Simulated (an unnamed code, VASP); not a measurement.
# La2Ta in VASP and in the unnamed code

```xyz
6
Lattice="-0.0034 0.0008 -3.3717 2.6842 -4.6852 0.0037 -8.0141 -4.6631 -0.0062" Properties=species:S:1:pos:R:3 pbc="T T T"
La   -5.3250   -9.3441   -1.6840
La   -2.6658   -4.6663   -1.6825
La   -5.3284   -6.2317   -0.0034
La   -2.6669   -1.5515    0.0006
Ta   -5.3529   -3.1131   -1.6976
Ta   -0.0067   -3.1254   -1.6891
```

Change from the starting cell: cell x2, atoms moved at random (sigma 0.05 Å) and cell strained at random (1.5 %), then relaxed without symmetry.

Alike in both runs: functional PBE; k mesh 6 × 4 × 4; occupations gaussian, width 0.2 eV; no spin polarisation.

The unnamed code relaxed the structure, and its values are those at the end. VASP's run is a single point on that final structure, the one shown.

|  | VASP | unnamed code |
| --- | --- | --- |
| version | VASP 6.6.1 | unnamed code |
| potentials or method | VASP PAW PBE potentials, release 64 (La, Ta_pv) | scalar-relativistic, plane waves, PAW |
| plane-wave cutoff (eV) | 520 | 420 |
| valence electrons in the cell | 66 | 70 |

```csv
,VASP,unnamed code,unnamed code less VASP
gap on the k mesh at the Fermi level (eV),none,none,-
pressure (GPa),0.0,0.0,-0.06
rms of the force components (eV/Å),0.006,0.006,0.0000
```

A gap of «none» marks a metal or a gap that the smearing closes. VASP's potentials hold 66 valence electrons a cell and the unnamed code's 70, so a difference there can come from the potentials and not from the codes.

Spin-orbit coupling is off throughout.

How long it took:

|  | VASP | unnamed code |
| --- | --- | --- |
| wall time | not given | 241 s |
| run on | 1 core | 1 thread |
| processor | Intel Xeon Platinum 8488C (Sapphire Rapids) | Arm Neoverse V1 |
| launch command | `mpirun -np 1 vasp_std > vasp.out` | `dft run input.yaml --threads 1 --pin off --max-ram 2560MiB --backend cpu --events-out ev --progress --plain --runs-dir out` |

Each run was timed once on a shared host, so it is rough. The unnamed code's time covers its whole relaxation, of 5 steps. The unnamed code was a development build.
